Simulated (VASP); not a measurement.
# MgAl12 in VASP: a series of runs

The runs below take MgAl12 through single point, with PBE.

Program: VASP 6.6.1. These are calculated values, not measurements. Logs are shortened: lines on timing, memory, paths and dates and some standing lists are left out, and cuts for length are marked.

### Step 1. The cell of the first run

The cell holds a slab with vacuum, 13 atoms: a = 5.714 Å, b = 5.714 Å, c = 19.675 Å, α = 90.00°, β = 90.00°, γ = 90.00°.

### Step 2. Single point, PBE

INCAR reads:

```
ALGO = Normal ; DIPOL = 0.5 0.5 0.326
EDIFF = 1E-7 ; ENCUT = 520
GGA = PE ; IDIPOL = 3
ISIF = 2 ; ISMEAR = 0
LASPH = True ; LCHARG = True
LDIPOL = True ; LELF = True
LREAL = False ; LVACPOTAV = True
LVHAR = True ; LWAVE = False
NBANDS = 31 ; NELM = 60
PREC = Accurate ; SIGMA = 0.1
```

KPOINTS reads:

```
k-points
0
Gamma
  5 5 1
```

POSCAR reads:

```
MgAl12
1.0
    5.7143028096      0.0000000000      0.0000000000
    0.0000000000      5.7143028096      0.0000000000
    0.0000000000      0.0000000000     19.6750228448
Al Mg
12 1
Direct
    0.2500000000      0.2500000000      0.2033034488
    0.2500000000      0.7500000000      0.2033034488
    0.7500000000      0.2500000000      0.2033034488
    0.7500000000      0.7500000000      0.2033034488
    0.0000000000      0.0000000000      0.3092772439
    0.0000000000      0.5000000000      0.3092772439
    0.5000000000      0.0000000000      0.3092772439
    0.5000000000      0.5000000000      0.3092772439
    0.2500000000      0.2306195105      0.4060072323
    0.2500000000      0.7456853182      0.4165953844
    0.7500000000      0.2479693655      0.4200728295
    0.7500000000      0.7465628897      0.4179817258
    0.2500000000      0.4166666667      0.5327149586
```

Potentials or basis: VASP PAW PBE potentials, release 64 (Al, Mg).

Launch:

```console
$ cat potpaw_PBE.64/Al/POTCAR potpaw_PBE.64/Mg/POTCAR > POTCAR
$ mpirun -np 1 vasp_std > vasp.out
```

OUTCAR:

```text
EDIFF = 1E-7
   ENCUT = 520
   GGA = PE
   ISIF = 2
   ISMEAR = 0
   LASPH = True
   LREAL = False
   NELM = 60
   PREC = Accurate

 ion  position               nearest neighbor table
   1  0.250  0.250  0.203-   2 2.86   3 2.86   2 2.86   3 2.86   7 2.90   8 2.90   5 2.90   6 2.90

   2  0.250  0.750  0.203-   1 2.86   4 2.86   1 2.86   4 2.86   7 2.90   8 2.90   5 2.90   6 2.90

   3  0.750  0.250  0.203-   1 2.86   4 2.86   4 2.86   1 2.86   7 2.90   8 2.90   5 2.90   6 2.90

   4  0.750  0.750  0.203-   2 2.86   3 2.86   3 2.86   2 2.86   7 2.90   8 2.90   5 2.90   6 2.90

   5  0.000  0.000  0.309-   9 2.72   7 2.86   6 2.86   6 2.86   7 2.86   2 2.90   3 2.90   4 2.90
                             1 2.90  10 2.93  12 2.95  11 2.97
   6  0.000  0.500  0.309-   9 2.83   8 2.86   5 2.86   5 2.86   8 2.86   2 2.90   3 2.90   4 2.90
                             1 2.90  10 2.91  12 2.93  11 2.98
   7  0.500  0.000  0.309-   9 2.72   8 2.86   5 2.86   8 2.86   5 2.86   2 2.90   3 2.90   4 2.90
                             1 2.90  10 2.93  12 2.95  11 2.97
   8  0.500  0.500  0.309-   9 2.83   7 2.86   6 2.86   7 2.86   6 2.86   2 2.90   3 2.90   4 2.90
                             1 2.90  10 2.91  12 2.93  11 2.98
   9  0.250  0.231  0.406-  13 2.71   7 2.72   5 2.72  10 2.78   6 2.83   8 2.83  11 2.87  11 2.87
                            10 2.95
  10  0.250  0.746  0.417-   9 2.78  12 2.86  12 2.86   8 2.91   6 2.91   5 2.93   7 2.93   9 2.95
                            13 2.96
  11  0.750  0.248  0.420-  12 2.85  12 2.87   9 2.87   9 2.87   5 2.97   7 2.97   6 2.98   8 2.98

  12  0.750  0.747  0.418-  11 2.85  10 2.86  10 2.86  11 2.87   8 2.93   6 2.93   5 2.95   7 2.95

  13  0.250  0.417  0.533-   9 2.71  10 2.96

  LATTYP: Found a simple tetragonal cell.
 ALAT       =     5.7143028096
 C/A-ratio  =     3.4431186971

  Lattice vectors:

 A1 = (   5.7143028096,   0.0000000000,   0.0000000000)
 A2 = (   0.0000000000,   5.7143028096,   0.0000000000)
 A3 = (   0.0000000000,   0.0000000000,  19.6750228448)

Analysis of symmetry for initial positions (statically):
=====================================================================
 Subroutine PRICEL returns:
 Original cell was already a primitive cell.

 Routine SETGRP: Setting up the symmetry group for a
 simple tetragonal supercell.

 Subroutine GETGRP returns: Found  2 space group operations
 (whereof  1 operations were pure point group operations)
 out of a pool of 16 trial point group operations.

The static configuration has the point symmetry C_1 .
 The point group associated with its full space group is C_1h.

Analysis of symmetry for dynamics (positions and initial velocities):
=====================================================================
 Subroutine PRICEL returns:
 Original cell was already a primitive cell.

 Routine SETGRP: Setting up the symmetry group for a
 simple tetragonal supercell.

 Subroutine GETGRP returns: Found  2 space group operations
 (whereof  1 operations were pure point group operations)
 out of a pool of 16 trial point group operations.

The dynamic configuration has the point symmetry C_1 .
 The point group associated with its full space group is C_1h.

 Subroutine INISYM returns: Found  2 space group operations
 (whereof  1 operations are pure point group operations),
 and found     1 'primitive' translations

----------------------------------------------------------------------------------------

                                     Primitive cell

  volume of cell :     642.4536

  direct lattice vectors                    reciprocal lattice vectors
     5.714302810  0.000000000  0.000000000     0.174999476  0.000000000  0.000000000
     0.000000000  5.714302810  0.000000000     0.000000000  0.174999476  0.000000000
     0.000000000  0.000000000 19.675022845     0.000000000  0.000000000  0.050825862

  length of vectors
     5.714302810  5.714302810 19.675022845     0.174999476  0.174999476  0.050825862

  position of ions in fractional coordinates (direct lattice)
     0.250000000  0.250000000  0.203303449
     0.250000000  0.750000000  0.203303449
     0.750000000  0.250000000  0.203303449
     0.750000000  0.750000000  0.203303449
     0.000000000  0.000000000  0.309277244
     0.000000000  0.500000000  0.309277244
     0.500000000  0.000000000  0.309277244
     0.500000000  0.500000000  0.309277244
     0.250000000  0.230619510  0.406007232
     0.250000000  0.745685318  0.416595384
     0.750000000  0.247969365  0.420072830
     0.750000000  0.746562890  0.417981726
     0.250000000  0.416666667  0.532714959

  ion indices of the primitive-cell ions
   primitive index   ion index
                 1           1
                 2           2
                 3           3
                 4           4
                 5           5
                 6           6
                 7           7
                 8           8
                 9           9
                10          10
                11          11
                12          12
                13          13

----------------------------------------------------------------------------------------

 KPOINTS: k-points

Automatic generation of k-mesh.
 Grid dimensions read from file:
 generate k-points for:    5    5    1

 Generating k-lattice:

  Cartesian coordinates                     Fractional coordinates (reciprocal lattice)
     0.034999895  0.000000000  0.000000000     0.200000000  0.000000000  0.000000000
     0.000000000  0.034999895  0.000000000     0.000000000  0.200000000  0.000000000
     0.000000000  0.000000000  0.050825862     0.000000000  0.000000000  1.000000000

  Length of vectors
     0.034999895  0.034999895  0.050825862

  Shift w.r.t. Gamma in fractional coordinates (k-lattice)
     0.000000000  0.000000000  0.000000000

 Subroutine IBZKPT returns following result:
 ===========================================

 Found      9 irreducible k-points:

 Following reciprocal coordinates:
            Coordinates               Weight
  0.000000  0.000000  0.000000      1.000000
  0.200000  0.000000  0.000000      2.000000
  0.000000  0.200000  0.000000      2.000000
  0.400000  0.000000  0.000000      2.000000
  0.000000  0.400000  0.000000      2.000000
  0.200000  0.200000  0.000000      4.000000
  0.400000  0.200000  0.000000      4.000000
 -0.200000  0.400000  0.000000      4.000000
  0.400000  0.400000  0.000000      4.000000
   k-points           NKPTS =      9   k-points in BZ     NKDIM =      9   number of bands    NBANDS=     31
   number of dos      NEDOS =    301   number of ions     NIONS =     13
   total plane-waves  NPLWV = 264600
   dimension x,y,z NGX =    42 NGY =   42 NGZ =  150
   dimension x,y,z NGXF=    84 NGYF=   84 NGZF=  300
   ions per type =              12   1
   NGX,Y,Z   is equivalent  to a cutoff of  12.22, 12.22, 12.67 a.u.
   NGXF,Y,Z  is equivalent  to a cutoff of  24.44, 24.44, 25.35 a.u.
 SYSTEM =  unknown system
   PREC   = accura    normal or accurate (medium, high low for compatibility)
   ISTART =      0    job   : 0-new  1-cont  2-samecut
   ICHARG =      2    charge: 1-file 2-atom 10-const
   ISPIN  =      1    spin polarized calculation?
   LNONCOLLINEAR =      F non collinear calculations
   LSORBIT =      F    spin-orbit coupling
   LASPH  =      T    aspherical Exc in radial PAW
   ENCUT  =  520.0 eV  38.22 Ry    6.18 a.u.  10.62 10.62 36.58*2*pi/ulx,y,z
   NELM   =     60;   NELMIN=  2; NELMDL= -5     # of ELM steps
   EDIFF  = 0.1E-06   stopping-criterion for ELM
   LREAL  =      F    real-space projection
   EDIFFG = 0.1E-05   stopping-criterion for IOM
   NSW    =      0    number of steps for IOM
   IBRION =     -1    ionic relax: 0-MD 1-quasi-New 2-CG
   NFREE  =      0    steps in history (QN), initial steepest desc. (CG)
   ISIF   =      2    stress and relaxation
   ISYM   =      2    0-nonsym 1-usesym 2-fastsym
   POTIM  = 0.5000    time-step for ionic-motion
   TEBEG  =    0.0;   TEEND  =   0.0 temperature during run
   PSTRESS=    0.0 pullay stress
   NELECT =      38.0000    total number of electrons
   NUPDOWN=      -1.0000    fix difference up-down
   EMIN   =  10.00;   EMAX   =-10.00  energy-range for DOS
   EFERMI =   0.00;   METHOD = LEGACY
   ISMEAR =     0;   SIGMA  =   0.10  broadening in eV -4-tet -1-fermi 0-gaus
   EFERMI_NEDOS =   21; number of points for ismear=-14 and -15
   IALGO  =     38    algorithm
   IMIX   =      4    mixing-type and parameters
     AMIX     =   0.40;   BMIX     =  1.00
     AMIX_MAG =   1.60;   BMIX_MAG =  1.00
  volume/ion in A,a.u.               =      49.42       333.50
  Fermi-wavevector in a.u.,A,eV,Ry     =   0.637855  1.205372  5.535657  0.406859
  Thomas-Fermi vector in A             =   1.703001
   LORBIT       =      0    0 simple, 1 ext, 2 COOP (PROOUT), +10 PAW based schemes
   GGA     = PE    functional components
   LHFCALC =     F    Hartree Fock is set to
   AEXX    =    0.0000 exact exchange contribution
   IVDW    =     0    specifies the selected vdW correction
   LEPSILON=     F    determine dielectric tensor
   LRPA    =     F    only Hartree local field effects (RPA)
 non-spin polarized calculation
 Gauss-broadening in eV      SIGMA  =   0.10
  energy-cutoff  :      520.00
  volume of cell :      642.45
 maximum number of plane-waves:     17320
   NGX = 21   NGY = 21   NGZ = 73

 dipolmoment           0.000000      0.000000      0.056597 electrons x Angstroem

 number of electron      37.9999999 magnetization

 dipolmoment           0.000000      0.000000     -0.159898 electrons x Angstroem

 Free energy of the ion-electron system (eV)
  ---------------------------------------------------
  ext. energy  EPLUGINS =         0.00000000
  ---------------------------------------------------
  free energy    TOTEN  =       -42.04128568 eV

  energy without entropy =      -42.03310845  energy(sigma->0) =      -42.03719707

 E-fermi :   0.1033     XC(G=0):  -4.6669

 val. band max:        0.0398625310   @ k =   0.2000   0.0000   0.0000
 cond. band min:       0.1713390835   @ k =   0.4000   0.0000   0.0000
 fundamental gap:      0.1314765525
 Fermi energy:         0.1033376391

 k-point     1 :       0.0000    0.0000    0.0000
  band No.  band energies     occupation
      1     -10.1451      2.00000
      2      -8.0829      2.00000
      3      -5.8325      2.00000
      4      -5.6833      2.00000
      5      -5.6361      2.00000
      6      -5.6311      2.00000
[... 23 lines left out ...]
     30       2.5712      0.00000
     31       2.8617      0.00000

 k-point     2 :       0.2000    0.0000    0.0000
  band No.  band energies     occupation
      1      -9.9653      2.00000
      2      -7.9080      2.00000
      3      -7.2747      2.00000
      4      -5.5849      2.00000
      5      -5.4676      2.00000
      6      -5.2535      2.00000
[... 23 lines left out ...]
     30       2.7137      0.00000
     31       2.7944      0.00000

 k-point     3 :       0.0000    0.2000    0.0000
  band No.  band energies     occupation
      1      -9.9648      2.00000
      2      -7.9054      2.00000
      3      -7.2832      2.00000
      4      -5.5820      2.00000
      5      -5.4562      2.00000
      6      -5.2651      2.00000
[... 193 lines left out ...]
     30       3.0691      0.00000
     31       3.3978      0.00000

 k-point     9 :       0.4000    0.4000    0.0000
  band No.  band energies     occupation
      1      -8.7173      2.00000
      2      -7.8550      2.00000
      3      -7.7727      2.00000
      4      -6.9201      2.00000
      5      -6.6585      2.00000
      6      -5.7872      2.00000
[... 23 lines left out ...]
     30       2.8638      0.00000
     31       2.9389      0.00000

------------------------ aborting loop because EDIFF is reached ----------------------------------------

  FORCE on cell =-STRESS in cart. coord.  units (eV):
  Direction    XX          YY          ZZ          XY          YZ          ZX
  --------------------------------------------------------------------------------------
  -------------------------------------------------------------------------------------
  Total       -7.8813127     -7.1133149      0.0623201      0.0000000      0.8469788      0.0000000
  in kB      -19.6547441    -17.7394794      0.1554164      0.0000000      2.1122307      0.0000000
  external PRESSURE =     -12.4129357 kB  Pullay stress =       0.0000000 kB

 VOLUME and BASIS-vectors are now :
 -----------------------------------------------------------------------------
  energy-cutoff  :      520.00
  volume of cell :      642.45
      direct lattice vectors                 reciprocal lattice vectors
     5.714302810  0.000000000  0.000000000     0.174999476  0.000000000  0.000000000
     0.000000000  5.714302810  0.000000000     0.000000000  0.174999476  0.000000000
     0.000000000  0.000000000 19.675022845     0.000000000  0.000000000  0.050825862

 POSITION                                       TOTAL-FORCE (eV/Angst)
 -----------------------------------------------------------------------------------
      1.42858      1.42858      4.00000         0.000000     -0.031092      0.072462
      1.42858      4.28573      4.00000         0.000000      0.046856      0.032919
      4.28573      1.42858      4.00000         0.000000     -0.050505     -0.040075
      4.28573      4.28573      4.00000         0.000000      0.062363     -0.106420
      0.00000      0.00000      6.08504        -0.228276     -0.167265     -0.086932
      0.00000      2.85715      6.08504        -0.137886      0.050973      0.112813
      2.85715      0.00000      6.08504         0.228276     -0.167265     -0.086932
      2.85715      2.85715      6.08504         0.137886      0.050973      0.112813
      1.42858      1.31783      7.98820         0.000000     -0.000796     -0.001019
      1.42858      4.26107      8.19652         0.000000      0.000474     -0.004832
      4.28573      1.41697      8.26494         0.000000     -0.007822     -0.003251
      4.28573      4.26609      8.22380         0.000000      0.006128     -0.004931
      1.42858      2.38096     10.48118         0.000000      0.206977      0.003385
 -----------------------------------------------------------------------------------
    total drift:                               -0.000000      0.000030     -0.000055

  FREE ENERGIE OF THE ION-ELECTRON SYSTEM (eV)
  ---------------------------------------------------
  free  energy   TOTEN  =       -42.0412856818 eV

  energy  without entropy=      -42.0331084507  energy(sigma->0) =      -42.03719707

 vacuum level on the upper side and lower side of the slab         3.504         4.395
```

It took 11 min on 1 thread of Intel Xeon 8259CL, shared host; peak memory 0.61 GiB.

Results:

```yaml
Free_energy: -42.0413 eV
Largest_force: 0.296 eV/Å
Band_gap_on_the_k_mesh: zero (bands 19 and 20 overlap by 0.88 eV)
```

Forces in eV/Å, atoms in the order of the input:
```
Al   0.000 -0.031  0.072
Al   0.000  0.047  0.033
Al   0.000 -0.051 -0.040
Al   0.000  0.062 -0.106
Al  -0.228 -0.167 -0.087
Al  -0.138  0.051  0.113
Al   0.228 -0.167 -0.087
Al   0.138  0.051  0.113
Al   0.000 -0.001 -0.001
Al   0.000  0.000 -0.005
Al   0.000 -0.008 -0.003
Al   0.000  0.006 -0.005
Mg   0.000  0.207  0.003
```

### Step 3. Single point, PBE

INCAR reads:

```
PREC = Accurate
ENCUT = 520
EDIFF = 1E-7
ISMEAR = 0
SIGMA = 0.1
LREAL = F
LASPH = T
NELM = 100
ALGO = Normal
ISIF = 2
LWAVE = F
LCHARG = F
LDIPOL = T
IDIPOL = 3
DIPOL = 0.5 0.5 0.327
GGA = PE
NBANDS = 31
```

KPOINTS reads:

```
regular mesh
0
Gamma
  5 5 1
```

Edit POSCAR of step 2 so:

```diff
@@ -16,6 +16,6 @@
     0.5000000000      0.5000000000      0.3092772439
-    0.2500000000      0.2306195105      0.4060072323
-    0.2500000000      0.7456853182      0.4165953844
-    0.7500000000      0.2479693655      0.4200728295
-    0.7500000000      0.7465628897      0.4179817258
-    0.2500000000      0.4166666667      0.5327149586
+    0.2500000000      0.2340603564      0.4036361848
+    0.2500000000      0.7395110767      0.4204520966
+    0.7500000000      0.2472799304      0.4206136705
+    0.7500000000      0.7472879222      0.4172666068
+    0.2500000000      0.3333333333      0.5372879638
```

Potentials or basis: VASP PAW PBE potentials, release 64 (Al, Mg).

Launch:

```console
$ cat potpaw_PBE.64/Al/POTCAR potpaw_PBE.64/Mg/POTCAR > POTCAR
$ mpirun -np 1 vasp_std > vasp.out
```

Run time: 10 min. Hardware: 1 thread of Intel Xeon 8259CL, shared host; peak memory 0.61 GiB.

It converged, with:

- Free energy: -41.9300 eV
- Largest force: 0.339 eV/Å
- Band gap on the k mesh: zero (bands 19 and 20 overlap by 0.84 eV)

Forces in eV/Å, atoms in the order of the input:
```
Al   0.000 -0.020  0.100
Al   0.000  0.039  0.020
Al   0.000 -0.029  0.000
Al   0.000  0.042 -0.116
Al  -0.230 -0.239 -0.072
Al  -0.155  0.119  0.077
Al   0.230 -0.239 -0.072
Al   0.155  0.119  0.077
Al   0.000 -0.003 -0.001
Al   0.000  0.000 -0.002
Al   0.000  0.000 -0.002
Al   0.000 -0.001  0.000
Mg   0.000  0.213 -0.009
```

Levels at points of the mesh, in eV from the Fermi level:
```csv
k point,band 17,band 18,band 19,band 20,band 21,band 22
"(0.00, 0.00, 0.00)",-0.83,-0.47,-0.44,-0.32,-0.25,-0.10
```

The gap in the log of VASP goes by the Fermi energy; the results here count the filled bands.